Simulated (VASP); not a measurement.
# MgO2 (I4/mcm) in VASP: a series of runs

MgO2 is run at these levels: PBEsol; tasks: relaxation of cell and atoms, single point.

All numbers are computed with VASP 6.6.1; they aren't measurements. Logs are shortened: lines on timing, memory, paths and dates and some standing lists are left out, and cuts for length are marked.

## 1. The cell of the first run

The structure is tetragonal, space group I4/mcm (No. 140). The conventional cell has a = 4.472 Å, b = 4.472 Å, c = 5.180 Å, α = 90.00°, β = 90.00°, γ = 90.00°. Mg (site symmetry 422) has 8 O at 2.21 Å and 2 Mg at 2.59 Å within 2.9 Å. O (site symmetry m2m) has 1 O at 1.46 Å within 1.9 Å.

## 2. Relaxation of cell and atoms, PBEsol, target pressure 130 GPa, at which the enthalpy is minimised

INCAR reads:

```
PREC = Accurate
ENCUT = 600
EDIFF = 1E-7
ISMEAR = 0
SIGMA = 0.1
LREAL = False
LASPH = True
NELM = 120
ALGO = Normal
ISIF = 3
LWAVE = False
LCHARG = False
GGA = PS
IBRION = 2
NSW = 80
EDIFFG = -0.05
PSTRESS = 1300.0
GGA_COMPAT = False
NELMIN = 4
```

KPOINTS reads:

```
regular mesh
0
Gamma
  6 6 6
```

POSCAR reads:

```
MgO2
1.0
   -2.2358364300      2.2358364300      2.5899110000
    2.2358364300     -2.2358364300      2.5899110000
    2.2358364300      2.2358364300     -2.5899110000
Mg O
2 4
Direct
    0.2500000000      0.2500000000      0.0000000000
    0.7500000000      0.7500000000      0.0000000000
    0.1151000000      0.6151000000      0.7302000000
    0.6151000000      0.8849000000      0.5000000000
    0.8849000000      0.3849000000      0.2698000000
    0.3849000000      0.1151000000      0.5000000000
```

Potentials or basis: VASP PAW PBE potentials, release 64 (Mg, O).

Run with:

```console
$ cat potpaw_PBE.64/Mg/POTCAR potpaw_PBE.64/O/POTCAR > POTCAR
$ mpirun -np 1 vasp_std > vasp.out
```

OUTCAR:

```text
PREC = Accurate
   ENCUT = 600
   EDIFF = 1E-7
   ISMEAR = 0
   LREAL = False
   LASPH = True
   NELM = 120
   ISIF = 3
   GGA = PS
   IBRION = 2
   NSW = 80
   EDIFFG = -0.05
   PSTRESS = 1300.0
   NELMIN = 4

 ion  position               nearest neighbor table
   1  0.250  0.250  0.000-   5 2.21   3 2.21   4 2.21   6 2.21   6 2.21   3 2.21   4 2.21   5 2.21
                             2 2.59   2 2.59   2 3.16   2 3.16   2 3.16   2 3.16
   2  0.750  0.750  0.000-   5 2.21   3 2.21   4 2.21   6 2.21   4 2.21   6 2.21   3 2.21   5 2.21
                             1 2.59   1 2.59   1 3.16   1 3.16   1 3.16   1 3.16
   3  0.115  0.615  0.730-   5 1.46   1 2.21   1 2.21   2 2.21   2 2.21
   4  0.615  0.885  0.500-   6 1.46   2 2.21   1 2.21   2 2.21   1 2.21
   5  0.885  0.385  0.270-   3 1.46   2 2.21   1 2.21   2 2.21   1 2.21
   6  0.385  0.115  0.500-   4 1.46   1 2.21   2 2.21   1 2.21   2 2.21

  LATTYP: Found a body centered tetragonal cell.
 ALAT       =     4.4716728600
 C/A-ratio  =     1.1583633602

  Lattice vectors:

 A1 = (  -2.2358364300,   2.2358364300,   2.5899110000)
 A2 = (   2.2358364300,  -2.2358364300,   2.5899110000)
 A3 = (   2.2358364300,   2.2358364300,  -2.5899110000)

Analysis of symmetry for initial positions (statically):
=====================================================================
 Subroutine PRICEL returns:
 Original cell was already a primitive cell.

 Routine SETGRP: Setting up the symmetry group for a
 body centered tetragonal supercell.

 Subroutine GETGRP returns: Found 16 space group operations
 (whereof  8 operations were pure point group operations)
 out of a pool of 16 trial point group operations.

The static configuration has the point symmetry C_4h.
 The point group associated with its full space group is D_4h.

Analysis of symmetry for dynamics (positions and initial velocities):
=====================================================================
 Subroutine PRICEL returns:
 Original cell was already a primitive cell.

 Routine SETGRP: Setting up the symmetry group for a
 body centered tetragonal supercell.

 Subroutine GETGRP returns: Found 16 space group operations
 (whereof  8 operations were pure point group operations)
 out of a pool of 16 trial point group operations.

The dynamic configuration has the point symmetry C_4h.
 The point group associated with its full space group is D_4h.

 Subroutine INISYM returns: Found 16 space group operations
 (whereof  8 operations are pure point group operations),
 and found     1 'primitive' translations

----------------------------------------------------------------------------------------

                                     Primitive cell

  volume of cell :      51.7875

  direct lattice vectors                    reciprocal lattice vectors
    -2.235836430  2.235836430  2.589911000     0.000000000  0.223629955  0.193056827
     2.235836430 -2.235836430  2.589911000     0.223629955  0.000000000  0.193056827
     2.235836430  2.235836430 -2.589911000     0.223629955  0.223629955  0.000000000

  length of vectors
     4.087244557  4.087244557  4.087244557     0.295434079  0.295434079  0.316260515

  position of ions in fractional coordinates (direct lattice)
     0.250000000  0.250000000  0.000000000
     0.750000000  0.750000000  0.000000000
     0.115100000  0.615100000  0.730200000
     0.615100000  0.884900000  0.500000000
     0.884900000  0.384900000  0.269800000
     0.384900000  0.115100000  0.500000000

  ion indices of the primitive-cell ions
   primitive index   ion index
                 1           1
                 2           2
                 3           3
                 4           4
                 5           5
                 6           6

----------------------------------------------------------------------------------------

 KPOINTS: regular mesh

Automatic generation of k-mesh.
 Grid dimensions read from file:
 generate k-points for:    6    6    6

 Generating k-lattice:

  Cartesian coordinates                     Fractional coordinates (reciprocal lattice)
     0.000000000  0.037271659  0.032176138     0.166666667  0.000000000  0.000000000
     0.037271659  0.000000000  0.032176138     0.000000000  0.166666667  0.000000000
     0.037271659  0.037271659  0.000000000     0.000000000  0.000000000  0.166666667

  Length of vectors
     0.049239013  0.049239013  0.052710086

  Shift w.r.t. Gamma in fractional coordinates (k-lattice)
     0.000000000  0.000000000  0.000000000

 Subroutine IBZKPT returns following result:
 ===========================================

 Found     30 irreducible k-points:

 Following reciprocal coordinates:
            Coordinates               Weight
  0.000000  0.000000  0.000000      1.000000
  0.166667  0.000000 -0.000000      8.000000
  0.333333  0.000000  0.000000      8.000000
  0.500000 -0.000000  0.000000      4.000000
  0.166667  0.166667 -0.000000      8.000000
  0.333333  0.166667  0.000000     16.000000
[... 16 lines left out ...]
 -0.333333 -0.333333  0.166667      8.000000
 -0.166667 -0.333333  0.166667      8.000000
 [... further k-points ...]
   k-points           NKPTS =     30   k-points in BZ     NKDIM =     30   number of bands    NBANDS=     18
   number of dos      NEDOS =    301   number of ions     NIONS =      6
   total plane-waves  NPLWV =  46656
   dimension x,y,z NGX =    36 NGY =   36 NGZ =   36
   dimension x,y,z NGXF=    72 NGYF=   72 NGZF=   72
   ions per type =               2   4
   NGX,Y,Z   is equivalent  to a cutoff of  14.64, 14.64, 14.64 a.u.
   NGXF,Y,Z  is equivalent  to a cutoff of  29.29, 29.29, 29.29 a.u.
 SYSTEM =  unknown system
   PREC   = accura    normal or accurate (medium, high low for compatibility)
   ISTART =      0    job   : 0-new  1-cont  2-samecut
   ICHARG =      2    charge: 1-file 2-atom 10-const
   ISPIN  =      1    spin polarized calculation?
   LNONCOLLINEAR =      F non collinear calculations
   LSORBIT =      F    spin-orbit coupling
   LASPH  =      T    aspherical Exc in radial PAW
   ENCUT  =  600.0 eV  44.10 Ry    6.64 a.u.   8.16  8.16  8.16*2*pi/ulx,y,z
   NELM   =    120;   NELMIN=  4; NELMDL= -5     # of ELM steps
   EDIFF  = 0.1E-06   stopping-criterion for ELM
   LREAL  =      F    real-space projection
   EDIFFG = -.5E-01   stopping-criterion for IOM
   NSW    =     80    number of steps for IOM
   IBRION =      2    ionic relax: 0-MD 1-quasi-New 2-CG
   NFREE  =      1    steps in history (QN), initial steepest desc. (CG)
   ISIF   =      3    stress and relaxation
   ISYM   =      2    0-nonsym 1-usesym 2-fastsym
   POTIM  = 0.5000    time-step for ionic-motion
   TEBEG  =    0.0;   TEEND  =   0.0 temperature during run
   PSTRESS= 1300.0 pullay stress
   NELECT =      28.0000    total number of electrons
   NUPDOWN=      -1.0000    fix difference up-down
   EMIN   =  10.00;   EMAX   =-10.00  energy-range for DOS
   EFERMI =   0.00;   METHOD = LEGACY
   ISMEAR =     0;   SIGMA  =   0.10  broadening in eV -4-tet -1-fermi 0-gaus
   EFERMI_NEDOS =   21; number of points for ismear=-14 and -15
   IALGO  =     38    algorithm
   IMIX   =      4    mixing-type and parameters
     AMIX     =   0.40;   BMIX     =  1.00
     AMIX_MAG =   1.60;   BMIX_MAG =  1.00
  volume/ion in A,a.u.               =       8.63        58.25
  Fermi-wavevector in a.u.,A,eV,Ry     =   1.333683  2.520295 24.200816  1.778710
  Thomas-Fermi vector in A             =   2.462522
   LORBIT       =      0    0 simple, 1 ext, 2 COOP (PROOUT), +10 PAW based schemes
   GGA     = PS    functional components
   LHFCALC =     F    Hartree Fock is set to
   AEXX    =    0.0000 exact exchange contribution
   IVDW    =     0    specifies the selected vdW correction
   LEPSILON=     F    determine dielectric tensor
   LRPA    =     F    only Hartree local field effects (RPA)
 conjugate gradient relaxation of ions
 non-spin polarized calculation
 Gauss-broadening in eV      SIGMA  =   0.10
  energy-cutoff  :      600.00
  volume of cell :       51.79
 maximum number of plane-waves:      1740
 NGX is ok and might be reduce to    36

--------------------------------------- Ionic step        1  -------------------------------------------

 number of electron      27.9999999 magnetization

 Free energy of the ion-electron system (eV)
  ---------------------------------------------------
  ext. energy  EPLUGINS =         0.00000000
  ---------------------------------------------------
  free energy    TOTEN  =       -33.56355785 eV

  energy without entropy =      -33.56355785  energy(sigma->0) =      -33.56355785

------------------------ aborting loop because EDIFF is reached ----------------------------------------

  FORCE on cell =-STRESS in cart. coord.  units (eV):
  Direction    XX          YY          ZZ          XY          YZ          ZX
  --------------------------------------------------------------------------------------
  -------------------------------------------------------------------------------------
  Total       -2.5823461     -2.5823461      4.3867010      0.0000000     -0.0000000      0.0000000
  in kB      -79.8914217    -79.8914217    135.7137117      0.0000000     -0.0000000      0.0000000
  external PRESSURE =   -1308.0230439 kB  Pullay stress =    1300.0000000 kB
[... 109 lines left out ...]
  energy  without entropy=      -31.4792427589  energy(sigma->0) =      -31.47924276

  enthalpy is  TOTEN    =         1.1466418732 eV   P V=       32.6258846321

[... ionic steps 4 to 10 ...]

--------------------------------------- Ionic step       11  -------------------------------------------

 number of electron      28.0000001 magnetization

------------------------ aborting loop because EDIFF is reached ----------------------------------------
[... 37 lines left out ...]
--------------------------------------- Ionic step       12  -------------------------------------------

 number of electron      28.0000000 magnetization

 E-fermi :   9.9328     XC(G=0): -13.7732

 val. band max:        9.5334803886   @ k =   0.5000   0.5000   0.5000
 cond. band min:      13.4334753316   @ k =  -0.3333   0.1667  -0.0000
 fundamental gap:      3.8999949431
 Fermi energy:         9.9327841364

 k-point     1 :       0.0000    0.0000    0.0000
  band No.  band energies     occupation
      1     -17.0147      2.00000
      2     -13.3508      2.00000
      3      -7.2558      2.00000
      4      -7.2558      2.00000
      5       0.0775      2.00000
      6       0.1372      2.00000
[... 481 lines left out ...]
      5      -0.4436      2.00000
      6      -0.2456      2.00000
[... 10 lines left out ...]
     17      21.5148      0.00000
     18      21.9378      0.00000

 [... further k-points ...]
[... 5 lines left out ...]
  --------------------------------------------------------------------------------------
  -------------------------------------------------------------------------------------
  Total       28.6242968     28.6242968     29.0302238      0.0000000     -0.0000000      0.0000000
  in kB     1300.2543118   1300.2543118   1318.6934827      0.0000000     -0.0000000      0.0000000
  external PRESSURE =       6.4007021 kB  Pullay stress =    1300.0000000 kB
[... 29 lines left out ...]
--------------------------------------- Ionic step       13  -------------------------------------------

 number of electron      28.0000001 magnetization

 Free energy of the ion-electron system (eV)
  ---------------------------------------------------
  ext. energy  EPLUGINS =         0.00000000
  ---------------------------------------------------
  free energy    TOTEN  =       -29.05643094 eV

  energy without entropy =      -29.05643094  energy(sigma->0) =      -29.05643094

 E-fermi :  10.0283     XC(G=0): -13.7656

 val. band max:        9.5379058112   @ k =   0.5000   0.5000   0.5000
 cond. band min:      13.5166360189   @ k =  -0.3333   0.1667  -0.0000
 fundamental gap:      3.9787302077
 Fermi energy:        10.0282959152

 k-point     1 :       0.0000    0.0000    0.0000
  band No.  band energies     occupation
      1     -17.0617      2.00000
      2     -13.4398      2.00000
      3      -7.2330      2.00000
      4      -7.2330      2.00000
      5       0.0156      2.00000
      6       0.1393      2.00000
[... 481 lines left out ...]
      5      -0.4893      2.00000
      6      -0.2495      2.00000
[... 10 lines left out ...]
     17      21.4608      0.00000
     18      21.9182      0.00000

 [... further k-points ...]
[... 5 lines left out ...]
  --------------------------------------------------------------------------------------
  -------------------------------------------------------------------------------------
  Total       28.5948596     28.5948596     28.8790440      0.0000000      0.0000000      0.0000000
  in kB     1297.6322101   1297.6322101   1310.5284721      0.0000000      0.0000000      0.0000000
  external PRESSURE =       1.9309641 kB  Pullay stress =    1300.0000000 kB
[... 25 lines left out ...]
  energy  without entropy=      -29.0564309448  energy(sigma->0) =      -29.05643094

  enthalpy is  TOTEN    =        -0.4093942692 eV   P V=       28.6470366756

 reached required accuracy - stopping structural energy minimisation
```

Wall time 5.3 min (1 thread of Intel Xeon (Emerald Rapids), shared host); peak memory 0.24 GiB.

Results:

- Free energy: -29.0564 eV
- Relaxed volume: 5.88 Å³/atom
- Relaxed cell: a = 3.600 Å, b = 3.600 Å, c = 3.600 Å, α = 113.99°, β = 113.99°, γ = 100.78°
- Space group after relaxing (to 0.1 Å): I4/mcm (No. 140)
- Energy change on relaxing (the run minimises the enthalpy): +751.2 meV/atom
- Ionic steps: 13
- Pressure after relaxing: 130.2 GPa
- Largest force after relaxing: 0.006 eV/Å
- Band gap on the k mesh: 3.98 eV (least direct gap 4.99 eV)

Forces in eV/Å, atoms in the order of the input:
```
Mg   0.000  0.000  0.000
Mg   0.000  0.000  0.000
O   -0.004 -0.004  0.000
O    0.004 -0.004  0.000
O    0.004  0.004  0.000
O   -0.004  0.004  0.000
```

Step by step:
```
step  energy change (eV)  largest force (eV/Å)  pressure (GPa)  volume (Å³)
   1              0.0000                0.8754           -0.80        51.79
   2            108.8285               28.8538         2782.98        14.86
   3              2.0843                4.7144           71.77        40.21
   4              3.0764                5.4147           95.40        38.24
   5              4.8889                6.4982          136.02        35.65
   6             14.9744                6.8355          286.11        30.27
   7              5.2491                0.4235          147.00        34.45
   8              5.2298                0.5320          146.67        34.47
   9              3.3134                0.3774          102.57        36.96
  10              4.4706                0.1635          129.53        35.35
  11              4.4849                0.1705          129.84        35.33
  12              4.5367                0.2178          130.64        35.27
  13              4.5071                0.0059          130.19        35.31
```

Final structure:
```
Mg O
1.0
    -1.96101    1.96101    2.29523
     1.96101   -1.96101    2.29523
     1.96101    1.96101   -2.29523
Mg O
2 4
Cartesian
  0.0000 0.0000 1.1476
  0.0000 0.0000 3.4428
  2.4496 0.4885 0.0000
  1.4725 0.4885 2.2952
  -0.4885 1.4725 2.2952
  0.4885 1.4725 0.0000
```

Caveat: the cell is relaxed towards a set pressure, so the run minimises the enthalpy, not the energy; the volume moved by over 15 % at a fixed basis, so the end points are rough; the PAW data sets were made with another functional, which shifts forces and pressure a little. A k mesh can miss the band edges.

## 3. Single point, PBEsol

This run uses another cell than the first one, of 5.87 Å³/atom.

INCAR reads:

```
ALGO     = Normal         # electronic algorithm
EDIFF    = 1E-6           # SCF threshold, eV
ENCUT    = 600            # plane-wave cutoff, eV
GGA      = PS             # functional
GGA_COMPAT= False        
ISIF     = 2              # what is computed and relaxed
ISMEAR   = 0              # smearing method
LASPH    = True           # aspherical terms in the spheres
LCHARG   = True           # write CHGCAR
LELF     = True           # ELF
LREAL    = False          # projectors in reciprocal space
LVHAR    = True         
LWAVE    = False          # write WAVECAR
NBANDS   = 23             # bands
NELM     = 120            # most SCF steps
PREC     = Accurate       # precision mode
SIGMA    = 0.1            # smearing width, eV
```

KPOINTS reads:

```
k-points
0
Gamma
  6 6 6
```

POSCAR reads:

```
MgO2
1.0
   -1.9588190431      1.9588190431      2.2949233083
    1.9588190431     -1.9588190431      2.2949233083
    1.9588190431      1.9588190431     -2.2949233083
Mg O
2 4
Direct
    0.2500000000      0.2500000000      0.0000000000
    0.7500000000      0.7500000000      0.0000000000
    0.1240557943      0.6240557943      0.7481115886
    0.6240557943      0.8759442057      0.5000000000
    0.8759442057      0.3759442057      0.2518884114
    0.3759442057      0.1240557943      0.5000000000
```

Potentials or basis: VASP PAW PBE potentials, release 64 (Mg, O).

Run with:

```console
$ cat potpaw_PBE.64/Mg/POTCAR potpaw_PBE.64/O/POTCAR > POTCAR
$ mpirun -np 1 vasp_std > vasp.out
```

Wall time 40 s (1 thread of Intel Xeon 8481C, shared host); peak memory 0.18 GiB.

The run converged. Its results:

```yaml
Free_energy: -28.9176 eV
Pressure: 131.8 GPa
Largest_force: 0.283 eV/Å
Band_gap_on_the_k_mesh: 4.08 eV (least direct gap 5.10 eV)
```

Forces in eV/Å, atoms in the order of the input:
```
Mg   0.000  0.000  0.000
Mg   0.000  0.000  0.000
O    0.200  0.200  0.000
O   -0.200  0.200  0.000
O   -0.200 -0.200  0.000
O    0.200 -0.200  0.000
```

Stress tensor (GPa, compression positive):
```
132.15   0.00   0.00
  0.00 132.15   0.00
  0.00   0.00 131.11
```

Levels at points of the mesh, in eV from the valence-band top:
| k point | band 11 | band 12 | band 13 | band 14 | band 15 | band 16 | band 17 | band 18 |
| --- | --- | --- | --- | --- | --- | --- | --- | --- |
| (0.00, 0.00, 0.00) | -4.99 | -4.25 | -4.25 | -0.62 | 5.60 | 5.60 | 8.83 | 11.81 |
| (0.50, 0.00, 0.00) | -3.11 | -3.11 | -2.57 | -2.57 | 4.15 | 4.15 | 11.46 | 11.46 |
| (0.50, 0.50, 0.00) | -4.66 | -3.11 | -2.84 | -1.74 | 4.80 | 5.25 | 10.83 | 11.15 |
| (0.50, 0.50, 0.50) | -4.42 | -1.77 | -1.77 | 0.00 | 5.36 | 5.36 | 12.25 | 12.89 |

Caveat: the cell stands under pressure; the PAW data sets were made with another functional, which shifts forces and pressure a little.
